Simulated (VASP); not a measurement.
# TiAl16N16 (a cell with a defect) in VASP: notebook

TiAl16N16 (a cell with a defect) is run at these levels: LDA; tasks: single point.

All numbers are computed with VASP 6.6.1; they aren't measurements. Logs are shortened: lines on timing, memory, paths and dates and some standing lists are left out, and cuts for length are marked.

### 1 The cell of the first run

The cell holds a defect, 33 atoms: a = 6.260 Å, b = 6.260 Å, c = 10.035 Å, α = 90.00°, β = 90.00°, γ = 120.00°.

### 2 Single point, LDA

File INCAR:

```
SYSTEM = TiAl16N16
PREC = Accurate ; ENCUT = 520
EDIFF = 1E-6 ; ISMEAR = -1
SIGMA = 0.01 ; LREAL = Auto
LASPH = .True. ; NELM = 120
ALGO = Normal ; ISIF = 2
LWAVE = .False. ; LCHARG = .False.
GGA = CA ; NBANDS = 92
GGA_COMPAT = .False.
```

File KPOINTS:

```
Automatic mesh
0
Gamma
  1 1 1
  0.25 0.25 0.25
```

File POSCAR:

```
TiAl16N16
1.0
    6.2595139100      0.0000000600      0.0000000000
   -3.1297570100      5.4208980300      0.0000000000
    0.0000000000      0.0000000000     10.0348065900
Al N Ti
16 16 1
Direct
    0.3281990800      0.1629913100      0.2588673300
    0.1650155800      0.3286754800      0.5018547700
    0.3320880200      0.1635727000      0.7547008300
    0.1736886100      0.3601230700      0.9865559200
    0.3358640100      0.6629298100      0.2554065100
    0.1663511500      0.8338979400      0.5018604100
    0.3346435300      0.6653468200      0.7321637200
    0.1884440300      0.8108266900      1.0005787800
    0.8239524900      0.1746455400      0.2598345500
    0.6650670900      0.3351014800      0.5071600100
    0.8323156200      0.1677282800      0.7517099000
    0.6652965200      0.3347495900      1.0086632200
    0.8366109300      0.6716887100      0.2591798000
    0.6706971200      0.8349803500      0.5019187100
    0.8370083700      0.6687665300      0.7546616800
    0.6396458500      0.8254987300      0.9868640100
    0.3343083900      0.1674725600      0.4464477100
    0.1687602200      0.3470003400      0.1854863300
    0.3261951400      0.1608820500      0.9461686700
    0.1649491900      0.3252835800      0.6908735300
    0.3330382300      0.6659017000      0.4480028500
    0.1813163600      0.8190217000      0.1899389600
    0.3352561600      0.6644621600      0.9166353400
    0.1672284200      0.8336519800      0.6907760400
    0.8295116800      0.1702133200      0.4465106000
    0.6631710100      0.3366739900      0.1969914600
    0.8290946300      0.1700363200      0.9418898300
    0.6669641100      0.3341928200      0.6965017700
    0.8325872200      0.6663645400      0.4467180200
    0.6511077600      0.8286898900      0.1849741000
    0.8402912400      0.6740517300      0.9459193200
    0.6743959600      0.8351828000      0.6909031500
   -0.0008975200      0.0008622000      0.0993954000
```

Potentials or basis: VASP PAW LDA potentials, release 64 (Al, N, Ti_sv).

Run with:

```console
$ cat potpaw_LDA.64/Al/POTCAR potpaw_LDA.64/N/POTCAR potpaw_LDA.64/Ti_sv/POTCAR > POTCAR
$ mpirun -np 1 vasp_std > vasp.out
```

OUTCAR:

```text
SYSTEM = TiAl16N16
   PREC = Accurate
   ENCUT = 520
   EDIFF = 1E-6
   ISMEAR = -1
   LREAL = Auto
   LASPH = .True.
   NELM = 120
   ISIF = 2
   GGA = CA

 ion  position               nearest neighbor table
   1  0.328  0.163  0.259-  17 1.88  26 1.92  22 1.99  18 2.00  33 2.40   2 3.02   6 3.02   9 3.07
                            13 3.08  10 3.09  12 3.11   5 3.11   5 3.15  13 3.18   9 3.19   8 3.23
   2  0.165  0.329  0.502-  17 1.88  20 1.90  25 1.90  21 1.91   7 2.94   1 3.02   9 3.05   5 3.07
                            11 3.09  14 3.09   6 3.10  10 3.11   3 3.11  10 3.15   6 3.16  14 3.17
   3  0.332  0.164  0.755-  20 1.89  24 1.90  28 1.91  19 1.92   4 3.02  10 3.07  15 3.10   6 3.10
                             2 3.11  11 3.12  12 3.12   8 3.13   7 3.13   7 3.14  11 3.14  15 3.16
   4  0.174  0.360  0.987-  23 1.79  27 1.92  19 1.95  18 2.00  33 2.25   8 2.78  16 2.91  11 3.00
                             3 3.02   7 3.04  12 3.11   5 3.16  12 3.17   1 3.33   9 3.33  16 3.34
   5  0.336  0.663  0.255-  22 1.81  30 1.85  18 1.85  21 1.93   8 3.02   2 3.07  14 3.07   6 3.09
                             1 3.11  13 3.11   9 3.13   9 3.13  13 3.15   1 3.15   4 3.16  16 3.16
   6  0.166  0.834  0.502-  17 1.89  29 1.89  21 1.89  24 1.90   7 2.95  13 3.02   1 3.02   5 3.09
                             2 3.10  15 3.10   3 3.10  14 3.11  10 3.13  10 3.13  14 3.15   2 3.16
   7  0.335  0.665  0.732-  23 1.85  24 1.87  32 1.89  20 1.89  14 2.94   2 2.94   6 2.95   4 3.04
                            16 3.04   8 3.12  15 3.13   3 3.13  11 3.14  11 3.14   3 3.14  15 3.14
   8  0.188  0.811  0.001-  23 1.80  22 1.90  31 1.98  19 1.99  33 2.28   4 2.78  16 2.78   5 3.02
                             7 3.12  15 3.12   3 3.13  12 3.14  12 3.14   1 3.23  13 3.23
   9  0.824  0.175  0.260-  26 1.86  25 1.87  18 2.01  30 2.02  33 2.48  10 3.03  14 3.05   2 3.05
                            12 3.06   1 3.07  13 3.07   5 3.13   5 3.13  13 3.19   1 3.19  16 3.33
  10  0.665  0.335  0.507-  25 1.89  17 1.89  29 1.90  28 1.90   9 3.03  11 3.05   3 3.07  15 3.07
                            13 3.09   1 3.09   2 3.11  14 3.11   6 3.13   6 3.13  14 3.15   2 3.15
  11  0.832  0.168  0.752-  28 1.88  32 1.90  20 1.90  27 1.91   4 3.00  16 3.00  10 3.05  14 3.09
                             2 3.09   3 3.12  15 3.12   7 3.14   7 3.14  15 3.14   3 3.14  12 3.15
  12  0.665  0.335  0.009-  26 1.89  27 1.90  19 1.94  31 1.94   9 3.06   1 3.11  13 3.11   4 3.11
                            16 3.12   3 3.12  15 3.13   8 3.14   8 3.14  11 3.15  16 3.16   4 3.17
  13  0.837  0.672  0.259-  29 1.88  26 1.92  22 2.00  30 2.00  33 2.40  14 3.02   6 3.02   9 3.07
                             1 3.08  10 3.09  12 3.11   5 3.11   5 3.15   1 3.18   9 3.19   8 3.23
  14  0.671  0.835  0.502-  29 1.88  32 1.90  25 1.90  21 1.91   7 2.94  13 3.02   9 3.05   5 3.07
                            11 3.09   2 3.09   6 3.11  15 3.11  10 3.11  10 3.15   6 3.15   2 3.17
  15  0.837  0.669  0.755-  32 1.89  24 1.90  28 1.91  31 1.92  16 3.02  10 3.07   3 3.10   6 3.10
                            14 3.11  11 3.12   8 3.12  12 3.13   7 3.13  11 3.14   7 3.14   3 3.16
  16  0.640  0.825  0.987-  23 1.80  27 1.92  31 1.96  30 1.99  33 2.25   8 2.78   4 2.91  11 3.00
                            15 3.02   7 3.04  12 3.12   5 3.16  12 3.16   9 3.33  13 3.33   4 3.34
  17  0.334  0.167  0.446-   2 1.88   1 1.88   6 1.89  10 1.89
  18  0.169  0.347  0.185-   5 1.85   4 2.00   1 2.00   9 2.01  33 2.07
  19  0.326  0.161  0.946-   3 1.92  12 1.94   4 1.95   8 1.99  33 2.35
  20  0.165  0.325  0.691-   7 1.89   3 1.89   2 1.90  11 1.90
  21  0.333  0.666  0.448-   6 1.89   2 1.91  14 1.91   5 1.93
  22  0.181  0.819  0.190-   5 1.81   8 1.90   1 1.99  13 2.00  33 2.17
  23  0.335  0.664  0.917-   4 1.79  16 1.80   8 1.80   7 1.85
  24  0.167  0.834  0.691-   7 1.87   6 1.90   3 1.90  15 1.90
  25  0.830  0.170  0.447-   9 1.87  10 1.89  14 1.90   2 1.90
  26  0.663  0.337  0.197-   9 1.86  12 1.89   1 1.92  13 1.92
  27  0.829  0.170  0.942-  12 1.90  11 1.91   4 1.92  16 1.92
  28  0.667  0.334  0.697-  11 1.88  10 1.90  15 1.91   3 1.91
  29  0.833  0.666  0.447-  14 1.88  13 1.88   6 1.89  10 1.90
  30  0.651  0.829  0.185-   5 1.85  16 1.99  13 2.00   9 2.02  33 2.07
  31  0.840  0.674  0.946-  15 1.92  12 1.94  16 1.96   8 1.98  33 2.35
  32  0.674  0.835  0.691-   7 1.89  15 1.89  14 1.90  11 1.90
  33  0.999  0.001  0.099-  18 2.07  30 2.07  22 2.17  16 2.25   4 2.25   8 2.28  19 2.35  31 2.35
                             1 2.40  13 2.40   9 2.48

  LATTYP: Found a hexagonal cell.
 ALAT       =     6.2595139100
 C/A-ratio  =     1.6031287308

  Lattice vectors:

 A1 = (   6.2595139100,   0.0000000600,   0.0000000000)
 A2 = (  -3.1297570100,   5.4208980300,   0.0000000000)
 A3 = (   0.0000000000,   0.0000000000,  10.0348065900)

Analysis of symmetry for initial positions (statically):
=====================================================================
 Subroutine PRICEL returns:
 Original cell was already a primitive cell.

 Routine SETGRP: Setting up the symmetry group for a
 hexagonal supercell.

 Subroutine GETGRP returns: Found  1 space group operations
 (whereof  1 operations were pure point group operations)
 out of a pool of 24 trial point group operations.

The static configuration has the point symmetry C_1 .

Analysis of symmetry for dynamics (positions and initial velocities):
[... 123 lines left out ...]
 Subroutine IBZKPT returns following result:
 ===========================================

 Found      6 irreducible k-points:

 Following reciprocal coordinates:
            Coordinates               Weight
  0.250000  0.250000  0.250000      2.000000
 -0.250000  0.500000  0.250000      2.000000
  0.500000  0.250000  0.250000      2.000000
 -0.250000 -0.250000  0.250000      2.000000
  0.250000  0.500000  0.250000      2.000000
  0.500000 -0.250000  0.250000      2.000000
   k-points           NKPTS =      6   k-points in BZ     NKDIM =      6   number of bands    NBANDS=     92
   number of dos      NEDOS =    301   number of ions     NIONS =     33
   total plane-waves  NPLWV = 184320
   dimension x,y,z NGX =    48 NGY =   48 NGZ =   80
   dimension x,y,z NGXF=    96 NGYF=   96 NGZF=  160
   ions per type =              16  16   1
   NGX,Y,Z   is equivalent  to a cutoff of  12.75, 12.75, 13.25 a.u.
   NGXF,Y,Z  is equivalent  to a cutoff of  25.50, 25.50, 26.51 a.u.
 SYSTEM =  TiAl16N16
   PREC   = accura    normal or accurate (medium, high low for compatibility)
   ISTART =      0    job   : 0-new  1-cont  2-samecut
   ICHARG =      2    charge: 1-file 2-atom 10-const
   ISPIN  =      1    spin polarized calculation?
   LNONCOLLINEAR =      F non collinear calculations
   LSORBIT =      F    spin-orbit coupling
   LASPH  =      T    aspherical Exc in radial PAW
   ENCUT  =  520.0 eV  38.22 Ry    6.18 a.u.  11.64 11.64 18.66*2*pi/ulx,y,z
   NELM   =    120;   NELMIN=  2; NELMDL= -5     # of ELM steps
   EDIFF  = 0.1E-05   stopping-criterion for ELM
   LREAL  =      T    real-space projection
   EDIFFG = 0.1E-04   stopping-criterion for IOM
   NSW    =      0    number of steps for IOM
   IBRION =     -1    ionic relax: 0-MD 1-quasi-New 2-CG
   NFREE  =      0    steps in history (QN), initial steepest desc. (CG)
   ISIF   =      2    stress and relaxation
   ISYM   =      2    0-nonsym 1-usesym 2-fastsym
   POTIM  = 0.5000    time-step for ionic-motion
   TEBEG  =    0.0;   TEEND  =   0.0 temperature during run
   PSTRESS=    0.0 pullay stress
   NELECT =     140.0000    total number of electrons
   NUPDOWN=      -1.0000    fix difference up-down
   EMIN   =  10.00;   EMAX   =-10.00  energy-range for DOS
   EFERMI =   0.00;   METHOD = LEGACY
   ISMEAR =    -1;   SIGMA  =   0.01  broadening in eV -4-tet -1-fermi 0-gaus
   EFERMI_NEDOS =   21; number of points for ismear=-14 and -15
   IALGO  =     38    algorithm
   IMIX   =      4    mixing-type and parameters
     AMIX     =   0.40;   BMIX     =  1.00
     AMIX_MAG =   1.60;   BMIX_MAG =  1.00
  volume/ion in A,a.u.               =      10.32        69.63
  Fermi-wavevector in a.u.,A,eV,Ry     =   1.217336  2.300432 20.162576  1.481908
  Thomas-Fermi vector in A             =   2.352660
   LORBIT       =      0    0 simple, 1 ext, 2 COOP (PROOUT), +10 PAW based schemes
   GGA     = CA    functional components
   LHFCALC =     F    Hartree Fock is set to
   AEXX    =    0.0000 exact exchange contribution
   IVDW    =     0    specifies the selected vdW correction
   LEPSILON=     F    determine dielectric tensor
   LRPA    =     F    only Hartree local field effects (RPA)
 non-spin polarized calculation
  energy-cutoff  :      520.00
  volume of cell :      340.50
 maximum number of plane-waves:      9148
 NGX is ok and might be reduce to    48

 number of electron     140.0000002 magnetization

 Free energy of the ion-electron system (eV)
  ---------------------------------------------------
  ext. energy  EPLUGINS =         0.00000000
  ---------------------------------------------------
  free energy    TOTEN  =      -265.23429523 eV

  energy without entropy =     -265.23374506  energy(sigma->0) =     -265.23402015

 E-fermi :  10.2954     XC(G=0): -11.4262

 val. band max:       10.2391189220   @ k =   0.5000  -0.2500   0.2500
 cond. band min:      10.3458497277   @ k =   0.5000  -0.2500   0.2500
 fundamental gap:      0.1067308057
 Fermi energy:        10.2954242837

 k-point     1 :       0.2500    0.2500    0.2500
  band No.  band energies     occupation
      1     -45.2053      2.00000
      2     -22.2650      2.00000
      3     -22.2233      2.00000
      4     -22.1197      2.00000
      5      -8.4252      2.00000
      6      -7.9757      2.00000
[... 499 lines left out ...]
     81      12.7991      0.00000
     82      12.8830      0.00000
 [bands above 82 left out]

------------------------ aborting loop because EDIFF is reached ----------------------------------------

  FORCE on cell =-STRESS in cart. coord.  units (eV):
  Direction    XX          YY          ZZ          XY          YZ          ZX
  --------------------------------------------------------------------------------------
  -------------------------------------------------------------------------------------
  Total        0.5913788     -1.5217204      0.6055682     -1.8354055     -0.1094199      0.1291687
  in kB        2.7826299     -7.1601908      2.8493958     -8.6361812     -0.5148564      0.6077811
  external PRESSURE =      -0.5093884 kB  Pullay stress =       0.0000000 kB

 VOLUME and BASIS-vectors are now :
 -----------------------------------------------------------------------------
  energy-cutoff  :      520.00
  volume of cell :      340.50
      direct lattice vectors                 reciprocal lattice vectors
     6.259513910  0.000000060  0.000000000     0.159756813  0.092235641  0.000000000
    -3.129757010  5.420898030  0.000000000    -0.000000002  0.184471279  0.000000000
     0.000000000  0.000000000 10.034806590     0.000000000  0.000000000  0.099653141

 POSITION                                       TOTAL-FORCE (eV/Angst)
 -----------------------------------------------------------------------------------
      1.54424      0.88356      2.59768         0.287738      0.243180      0.052157
      0.00424      1.78172      5.03602        -0.221032      0.073322      0.016000
      1.56677      0.88671      7.57328         0.115339     -0.070685      0.087606
     -0.03989      1.95219      9.89990         0.387598      0.171268      0.293262
      0.02754      3.59367      2.56295         0.279626     -0.185410     -0.053748
     -1.56862      4.52048      5.03607        -0.087650      0.042237      0.084247
[... 25 lines left out ...]
      1.60747      4.52744      6.93308        -0.195498      0.077953      0.044941
      6.25120      0.00467      0.99741         0.615653     -0.408441      0.075732
 -----------------------------------------------------------------------------------
    total drift:                               -0.009106      0.005726     -0.008209

  FREE ENERGIE OF THE ION-ELECTRON SYSTEM (eV)
  ---------------------------------------------------
  free  energy   TOTEN  =      -265.2342952345 eV

  energy  without entropy=     -265.2337450582  energy(sigma->0) =     -265.23402015
```

Run time: 6.2 min. Hardware: 1 thread of Intel Xeon 8481C, shared host; peak memory 0.41 GiB.

What came out:

| Item | Value |
| --- | --- |
| Free energy | -265.2343 eV |
| Pressure | -0.1 GPa |
| Largest force | 0.951 eV/Å |
| Band gap on the k mesh | 0.11 eV |

Forces in eV/Å, atoms in the order of the input:
```
Al   0.288  0.243  0.052
Al  -0.221  0.073  0.016
Al   0.115 -0.071  0.088
Al   0.388  0.171  0.293
Al   0.280 -0.185 -0.054
Al  -0.088  0.042  0.084
Al   0.089 -0.062  0.057
Al  -0.517  0.340 -0.420
Al   0.625 -0.356 -0.193
Al  -0.029  0.036  0.000
Al   0.131 -0.076 -0.144
Al  -0.395  0.232  0.048
Al  -0.042 -0.364  0.025
Al  -0.171  0.133  0.018
Al   0.132 -0.064  0.062
Al   0.030 -0.435  0.265
N    0.096 -0.053 -0.097
N   -0.181  0.404 -0.016
N    0.119  0.008 -0.039
N   -0.178  0.158  0.046
N    0.204 -0.078  0.012
N   -0.815  0.430 -0.237
N   -0.009  0.031  0.111
N   -0.175  0.083 -0.140
N    0.208 -0.125  0.045
N   -0.260  0.146 -0.050
N    0.396 -0.212  0.171
N   -0.136  0.045 -0.008
N    0.102 -0.095 -0.112
N   -0.383  0.048  0.001
N   -0.024 -0.117 -0.003
N   -0.195  0.078  0.045
Ti   0.616 -0.408  0.076
```

Caveat: the k points lie up to 0.58 Å⁻¹ apart.

(Continued in part 2 of 2.)
